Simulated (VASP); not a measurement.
# Be3Se4 (P6_3/m) in VASP: single point with PBE

Aim: the single point of Be3Se4 with PBE.

Program: VASP 6.6.1. These are calculated values, not measurements. Logs are shortened: lines on timing, memory, paths and dates and some standing lists are left out, and cuts for length are marked.

**1. The cell of the first run**

Symmetry: P6_3/m, No. 176, hexagonal system. Conventional cell: a = 9.733 Å, b = 9.733 Å, c = 3.631 Å, α = 90.00°, β = 90.00°, γ = 120.00°. Within 2.9 Å of Be (site symmetry m) lie 4 Se at 2.18 to 2.24 Å. Se (site symmetry -6) has 3 Be at 2.24 Å within 3.0 Å. Within 2.9 Å of Se (site symmetry m) lie 3 Be at 2.18 to 2.21 Å.

**2. Single point, PBE**

Input file INCAR:

```
ALGO     = Normal         # electronic algorithm
EDIFF    = 1E-6           # SCF threshold, eV
ENCUT    = 520            # plane-wave cutoff, eV
GGA      = PE             # functional
ISIF     = 2              # what is computed and relaxed
ISMEAR   = 0              # smearing method
LASPH    = True           # aspherical terms in the spheres
LCHARG   = False          # write CHGCAR
LREAL    = False          # projectors in reciprocal space
LWAVE    = False          # write WAVECAR
NBANDS   = 43             # bands
NELM     = 80             # most SCF steps
PREC     = Accurate       # precision mode
SIGMA    = 0.1            # smearing width, eV
```

Input file KPOINTS:

```
k-points
0
Gamma
  6 6 8
```

Input file POSCAR:

```
Be3Se4
1.0
    9.7333187333      0.0000000000      0.0000000000
   -4.8666593666      8.4293012861      0.0000000000
    0.0000000000      0.0000000000      3.6305404963
Be Se
6 8
Direct
    0.4024502268      0.1800102470      0.7500000000
    0.7775600202      0.5975497732      0.7500000000
    0.8199897530      0.2224399798      0.7500000000
    0.2224399798      0.4024502268      0.2500000000
    0.1800102470      0.7775600202      0.2500000000
    0.5975497732      0.8199897530      0.2500000000
    0.6666666667      0.3333333333      0.7500000000
    0.3077097694      0.3447955262      0.7500000000
    0.6552044738      0.9629142433      0.7500000000
    0.0370857567      0.6922902306      0.7500000000
    0.3333333333      0.6666666667      0.2500000000
    0.9629142433      0.3077097694      0.2500000000
    0.3447955262      0.0370857567      0.2500000000
    0.6922902306      0.6552044738      0.2500000000
```

Potentials or basis: VASP PAW PBE potentials, release 64 (Be, Se).

Launch:

```sh
> cat potpaw_PBE.64/Be/POTCAR potpaw_PBE.64/Se/POTCAR > POTCAR
> mpirun -np 1 vasp_std > vasp.out
```

OUTCAR:

```text
EDIFF = 1E-6
   ENCUT = 520
   GGA = PE
   ISIF = 2
   ISMEAR = 0
   LASPH = True
   LREAL = False
   NELM = 80
   PREC = Accurate

 ion  position               nearest neighbor table
   1  0.402  0.180  0.750-  13 2.18  13 2.18   8 2.21   7 2.24
   2  0.778  0.598  0.750-  14 2.18  14 2.18  10 2.21   7 2.24
   3  0.820  0.222  0.750-  12 2.18  12 2.18   9 2.21   7 2.24
   4  0.222  0.402  0.250-   8 2.18   8 2.18  12 2.21  11 2.24
   5  0.180  0.778  0.250-  10 2.18  10 2.18  13 2.21  11 2.24
   6  0.598  0.820  0.250-   9 2.18   9 2.18  14 2.21  11 2.24
   7  0.667  0.333  0.750-   3 2.24   1 2.24   2 2.24
   8  0.308  0.345  0.750-   4 2.18   4 2.18   1 2.21
   9  0.655  0.963  0.750-   6 2.18   6 2.18   3 2.21
  10  0.037  0.692  0.750-   5 2.18   5 2.18   2 2.21
  11  0.333  0.667  0.250-   5 2.24   6 2.24   4 2.24
  12  0.963  0.308  0.250-   3 2.18   3 2.18   4 2.21
  13  0.345  0.037  0.250-   1 2.18   1 2.18   5 2.21
  14  0.692  0.655  0.250-   2 2.18   2 2.18   6 2.21

  LATTYP: Found a hexagonal cell.
 ALAT       =     9.7333187333
 C/A-ratio  =     0.3730012954

  Lattice vectors:

 A1 = (   9.7333187333,   0.0000000000,   0.0000000000)
 A2 = (  -4.8666593666,   8.4293012861,   0.0000000000)
 A3 = (   0.0000000000,   0.0000000000,   3.6305404963)

Analysis of symmetry for initial positions (statically):
=====================================================================
 Subroutine PRICEL returns:
 Original cell was already a primitive cell.

 Routine SETGRP: Setting up the symmetry group for a
 hexagonal supercell.

 Subroutine GETGRP returns: Found 12 space group operations
 (whereof  6 operations were pure point group operations)
 out of a pool of 24 trial point group operations.

The static configuration has the point symmetry S_6 .
 The point group associated with its full space group is C_6h.

Analysis of symmetry for dynamics (positions and initial velocities):
=====================================================================
 Subroutine PRICEL returns:
 Original cell was already a primitive cell.

 Routine SETGRP: Setting up the symmetry group for a
 hexagonal supercell.

 Subroutine GETGRP returns: Found 12 space group operations
 (whereof  6 operations were pure point group operations)
 out of a pool of 24 trial point group operations.

The dynamic configuration has the point symmetry S_6 .
 The point group associated with its full space group is C_6h.

 Subroutine INISYM returns: Found 12 space group operations
 (whereof  6 operations are pure point group operations),
 and found     1 'primitive' translations

----------------------------------------------------------------------------------------

                                     Primitive cell

  volume of cell :     297.8680

  direct lattice vectors                    reciprocal lattice vectors
     9.733318733  0.000000000  0.000000000     0.102739880  0.059316897  0.000000000
    -4.866659367  8.429301286  0.000000000     0.000000000  0.118633795  0.000000000
     0.000000000  0.000000000  3.630540496     0.000000000  0.000000000  0.275441081

  length of vectors
     9.733318733  9.733318733  3.630540496     0.118633795  0.118633795  0.275441081

  position of ions in fractional coordinates (direct lattice)
     0.402450227  0.180010247  0.750000000
     0.777560020  0.597549773  0.750000000
     0.819989753  0.222439980  0.750000000
     0.222439980  0.402450227  0.250000000
     0.180010247  0.777560020  0.250000000
     0.597549773  0.819989753  0.250000000
     0.666666667  0.333333333  0.750000000
     0.307709769  0.344795526  0.750000000
     0.655204474  0.962914243  0.750000000
     0.037085757  0.692290231  0.750000000
     0.333333333  0.666666667  0.250000000
     0.962914243  0.307709769  0.250000000
     0.344795526  0.037085757  0.250000000
     0.692290231  0.655204474  0.250000000

  ion indices of the primitive-cell ions
   primitive index   ion index
                 1           1
                 2           2
                 3           3
                 4           4
                 5           5
                 6           6
                 7           7
                 8           8
                 9           9
                10          10
                11          11
                12          12
                13          13
                14          14

----------------------------------------------------------------------------------------

 KPOINTS: k-points

Automatic generation of k-mesh.
 Grid dimensions read from file:
 generate k-points for:    6    6    8

 Generating k-lattice:

  Cartesian coordinates                     Fractional coordinates (reciprocal lattice)
     0.017123313  0.009886150  0.000000000     0.166666667  0.000000000  0.000000000
     0.000000000  0.019772299  0.000000000     0.000000000  0.166666667  0.000000000
     0.000000000  0.000000000  0.034430135     0.000000000  0.000000000  0.125000000

  Length of vectors
     0.019772299  0.019772299  0.034430135

  Shift w.r.t. Gamma in fractional coordinates (k-lattice)
     0.000000000  0.000000000  0.000000000

 Subroutine IBZKPT returns following result:
 ===========================================

 Found     40 irreducible k-points:

 Following reciprocal coordinates:
            Coordinates               Weight
  0.000000  0.000000  0.000000      1.000000
  0.166667 -0.000000  0.000000      6.000000
  0.333333 -0.000000  0.000000      6.000000
  0.500000 -0.000000  0.000000      3.000000
  0.166667  0.166667  0.000000      6.000000
  0.333333  0.166667  0.000000      6.000000
[... 16 lines left out ...]
 -0.333333  0.500000 -0.250000     12.000000
  0.333333  0.333333  0.250000      4.000000
 [... further k-points ...]
   k-points           NKPTS =     40   k-points in BZ     NKDIM =     40   number of bands    NBANDS=     43
   number of dos      NEDOS =    301   number of ions     NIONS =     14
   total plane-waves  NPLWV = 145152
   dimension x,y,z NGX =    72 NGY =   72 NGZ =   28
   dimension x,y,z NGXF=   144 NGYF=  144 NGZF=   56
   ions per type =               6   8
   NGX,Y,Z   is equivalent  to a cutoff of  12.30, 12.30, 12.82 a.u.
   NGXF,Y,Z  is equivalent  to a cutoff of  24.60, 24.60, 25.64 a.u.
 SYSTEM =  unknown system
   PREC   = accura    normal or accurate (medium, high low for compatibility)
   ISTART =      0    job   : 0-new  1-cont  2-samecut
   ICHARG =      2    charge: 1-file 2-atom 10-const
   ISPIN  =      1    spin polarized calculation?
   LNONCOLLINEAR =      F non collinear calculations
   LSORBIT =      F    spin-orbit coupling
   LASPH  =      T    aspherical Exc in radial PAW
   ENCUT  =  520.0 eV  38.22 Ry    6.18 a.u.  18.10 18.10  6.75*2*pi/ulx,y,z
   NELM   =     80;   NELMIN=  2; NELMDL= -5     # of ELM steps
   EDIFF  = 0.1E-05   stopping-criterion for ELM
   LREAL  =      F    real-space projection
   EDIFFG = 0.1E-04   stopping-criterion for IOM
   NSW    =      0    number of steps for IOM
   IBRION =     -1    ionic relax: 0-MD 1-quasi-New 2-CG
   NFREE  =      0    steps in history (QN), initial steepest desc. (CG)
   ISIF   =      2    stress and relaxation
   ISYM   =      2    0-nonsym 1-usesym 2-fastsym
   POTIM  = 0.5000    time-step for ionic-motion
   TEBEG  =    0.0;   TEEND  =   0.0 temperature during run
   PSTRESS=    0.0 pullay stress
   NELECT =      60.0000    total number of electrons
   NUPDOWN=      -1.0000    fix difference up-down
   EMIN   =  10.00;   EMAX   =-10.00  energy-range for DOS
   EFERMI =   0.00;   METHOD = LEGACY
   ISMEAR =     0;   SIGMA  =   0.10  broadening in eV -4-tet -1-fermi 0-gaus
   EFERMI_NEDOS =   21; number of points for ismear=-14 and -15
   IALGO  =     38    algorithm
   IMIX   =      4    mixing-type and parameters
     AMIX     =   0.40;   BMIX     =  1.00
     AMIX_MAG =   1.60;   BMIX_MAG =  1.00
  volume/ion in A,a.u.               =      21.28       143.58
  Fermi-wavevector in a.u.,A,eV,Ry     =   0.959660  1.813494 12.530244  0.920947
  Thomas-Fermi vector in A             =   2.088875
   LORBIT       =      0    0 simple, 1 ext, 2 COOP (PROOUT), +10 PAW based schemes
   GGA     = PE    functional components
   LHFCALC =     F    Hartree Fock is set to
   AEXX    =    0.0000 exact exchange contribution
   IVDW    =     0    specifies the selected vdW correction
   LEPSILON=     F    determine dielectric tensor
   LRPA    =     F    only Hartree local field effects (RPA)
 non-spin polarized calculation
 Gauss-broadening in eV      SIGMA  =   0.10
  energy-cutoff  :      520.00
  volume of cell :      297.87
 maximum number of plane-waves:      8047
   NGX = 37   NGY = 37   NGZ = 13

 number of electron      60.0000003 magnetization

 Free energy of the ion-electron system (eV)
  ---------------------------------------------------
  ext. energy  EPLUGINS =         0.00000000
  ---------------------------------------------------
  free energy    TOTEN  =       -56.25208592 eV

  energy without entropy =      -56.20202988  energy(sigma->0) =      -56.22705790

 E-fermi :   1.6579     XC(G=0):  -8.5771

 val. band max:        1.6524509995   @ k =   0.3333   0.1667   0.2500
 cond. band min:       1.6598417194   @ k =   0.1667   0.1667   0.1250
 fundamental gap:      0.0073907199
 Fermi energy:         1.6578644251

 k-point     1 :       0.0000    0.0000    0.0000
  band No.  band energies     occupation
      1     -11.7319      2.00000
      2     -11.0005      2.00000
      3     -10.8344      2.00000
      4     -10.8344      2.00000
      5     -10.6235      2.00000
      6     -10.6235      2.00000
[... 34 lines left out ...]
     41       7.8010      0.00000
     42       7.9640      0.00000
[... 994 lines left out ...]
      2     -11.1261      2.00000
      3     -10.7884      2.00000
      4     -10.3856      2.00000
      5     -10.3856      2.00000
      6     -10.1439      2.00000
[... 34 lines left out ...]
     41       7.9676      0.00000
     42       8.5277      0.00000

 [... further k-points ...]

 [bands above 42 left out]

------------------------ aborting loop because EDIFF is reached ----------------------------------------

  FORCE on cell =-STRESS in cart. coord.  units (eV):
  Direction    XX          YY          ZZ          XY          YZ          ZX
  --------------------------------------------------------------------------------------
  -------------------------------------------------------------------------------------
  Total        0.2666817      0.2666817      0.2719350     -0.0000009      0.0000000      0.0000000
  in kB        1.4344323      1.4344323      1.4626884     -0.0000049      0.0000000      0.0000000
  external PRESSURE =       1.4438510 kB  Pullay stress =       0.0000000 kB

 VOLUME and BASIS-vectors are now :
 -----------------------------------------------------------------------------
  energy-cutoff  :      520.00
  volume of cell :      297.87
      direct lattice vectors                 reciprocal lattice vectors
     9.733318733  0.000000000  0.000000000     0.102739880  0.059316897  0.000000000
    -4.866659367  8.429301286  0.000000000     0.000000000  0.118633795  0.000000000
     0.000000000  0.000000000  3.630540496     0.000000000  0.000000000  0.275441081

 POSITION                                       TOTAL-FORCE (eV/Angst)
 -----------------------------------------------------------------------------------
      3.04113      1.51736      2.72291        -0.006286      0.000149      0.000000
      4.66017      5.03693      2.72291         0.003272      0.005370      0.000000
      6.89868      1.87501      2.72291         0.003014     -0.005518     -0.000000
      0.20649      3.39237      0.90764        -0.003272     -0.005370      0.000000
     -2.03202      6.55429      0.90764        -0.003014      0.005518     -0.000000
      1.82553      6.91194      0.90764         0.006286     -0.000149     -0.000000
      4.86666      2.80977      2.72291        -0.000000      0.000000      0.000000
      1.31703      2.90639      2.72291         0.004308      0.000699     -0.000000
      1.69114      8.11669      2.72291        -0.002759      0.003382     -0.000000
     -3.00817      5.83552      2.72291        -0.001549     -0.004081     -0.000000
     -0.00000      5.61953      0.90764        -0.000000      0.000000      0.000000
      7.87483      2.59378      0.90764         0.001549      0.004081     -0.000000
      3.17552      0.31261      0.90764         0.002759     -0.003382     -0.000000
      3.54962      5.52292      0.90764        -0.004308     -0.000699     -0.000000
 -----------------------------------------------------------------------------------
    total drift:                                0.000000      0.000000      0.000000

  FREE ENERGIE OF THE ION-ELECTRON SYSTEM (eV)
  ---------------------------------------------------
  free  energy   TOTEN  =       -56.2520859216 eV

  energy  without entropy=      -56.2020298826  energy(sigma->0) =      -56.22705790
```

Run time: 5.1 min. Hardware: 1 thread of Intel Xeon 6975P-C (Granite Rapids), shared host; peak memory 0.6 GiB.

Results:

```yaml
Free_energy: -56.2521 eV
Pressure: 0.1 GPa
Largest_force: 0.006 eV/Å
Band_gap_on_the_k_mesh: zero (bands 30 and 31 overlap by 0.96 eV)
```

Forces in eV/Å, atoms in the order of the input:
```
Be  -0.006  0.000  0.000
Be   0.003  0.005  0.000
Be   0.003 -0.006  0.000
Be  -0.003 -0.005  0.000
Be  -0.003  0.006  0.000
Be   0.006  0.000  0.000
Se   0.000  0.000  0.000
Se   0.004  0.001  0.000
Se  -0.003  0.003  0.000
Se  -0.002 -0.004  0.000
Se   0.000  0.000  0.000
Se   0.002  0.004  0.000
Se   0.003 -0.003  0.000
Se  -0.004 -0.001  0.000
```

Levels at points of the mesh, in eV from the Fermi level:
| k point | band 28 | band 29 | band 30 | band 31 | band 32 | band 33 | band 34 | band 35 |
| --- | --- | --- | --- | --- | --- | --- | --- | --- |
| (0.00, 0.00, 0.00) | 0.32 | 0.32 | 0.40 | 0.58 | 0.60 | 4.18 | 4.31 | 4.31 |
| (0.50, 0.00, 0.00) | -0.20 | -0.05 | 0.50 | 0.58 | 0.58 | 4.22 | 4.40 | 4.42 |
| (0.00, 0.00, 0.50) | -0.50 | -0.50 | -0.50 | -0.46 | -0.46 | 4.30 | 4.30 | 4.30 |
| (0.50, 0.00, 0.50) | -0.73 | -0.37 | -0.37 | -0.12 | -0.12 | 4.24 | 4.24 | 4.89 |
